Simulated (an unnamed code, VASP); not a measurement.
# CrGa7Sb8: VASP beside the unnamed code

```
Cr Ga Sb
1.0
     0.00000    6.11800    6.11800
     6.11800    0.00000    6.11800
     6.11800    6.11800    0.00000
Cr Ga Sb
1 7 8
Direct
  0.00105 0.00000 0.99907
  0.00335 0.00114 0.49708
  0.00326 0.49765 0.00120
  0.00303 0.49813 0.49746
  0.49996 0.00115 0.00104
  0.49895 0.00168 0.49770
  0.49937 0.49791 0.00096
  0.50179 0.49932 0.49909
  0.12713 0.12490 0.12444
  0.12625 0.12541 0.62273
  0.12655 0.62365 0.12466
  0.12586 0.62466 0.62461
  0.62470 0.12514 0.12505
  0.62682 0.12345 0.62453
  0.62681 0.62470 0.12326
  0.62648 0.62513 0.62450
```

Alike in both runs: task single point; functional PBEsol; k mesh 3 × 3 × 3; occupations gaussian, width 0.05 eV; no spin polarisation.

```csv
,VASP,unnamed code
version,VASP 6.6.1,unnamed code
potentials or method,"VASP PAW PBE potentials, release 64 (Cr_pv, Ga_d, Sb)","scalar-relativistic, plane waves, PAW"
plane-wave cutoff (eV),520,420
valence electrons in the cell,143,225
```

|  | VASP | unnamed code | unnamed code less VASP |
| --- | --- | --- | --- |
| gap on the k mesh at the Fermi level (eV) | none | none | - |
| pressure (GPa) | -1.0 | -1.1 | -0.10 |
| rms of the force components (eV/Å) | 0.317 | 0.314 | -0.0030 |

VASP's potentials were made for PBE, not for PBEsol. Atom by atom the forces differ by 0.003 eV/Å (rms over components). A gap of «none» marks a metal or a gap that the smearing closes. VASP's potentials hold 143 valence electrons a cell and the unnamed code's 225, so a difference there can come from the potentials and not from the codes.

Neither program's run includes spin-orbit coupling.

Run times:

|  | VASP | unnamed code |
| --- | --- | --- |
| wall time | not given | 18 s |
| run on | 1 core | 4 threads |
| processor | Intel Xeon Platinum 8259CL (Skylake/Cascade Lake) | Intel Xeon 6975P-C (Granite Rapids) |
| launch command | `mpirun -np 1 vasp_std > vasp.out` | `dft run input.yaml --threads 4 --pin off --max-ram 8192MiB --backend cpu --events-out ev --progress --plain --runs-dir out` |

Each time is that of a single run on a host shared with other jobs, which can slow it. A time includes anything else that the run computed. The unnamed code was a development build.
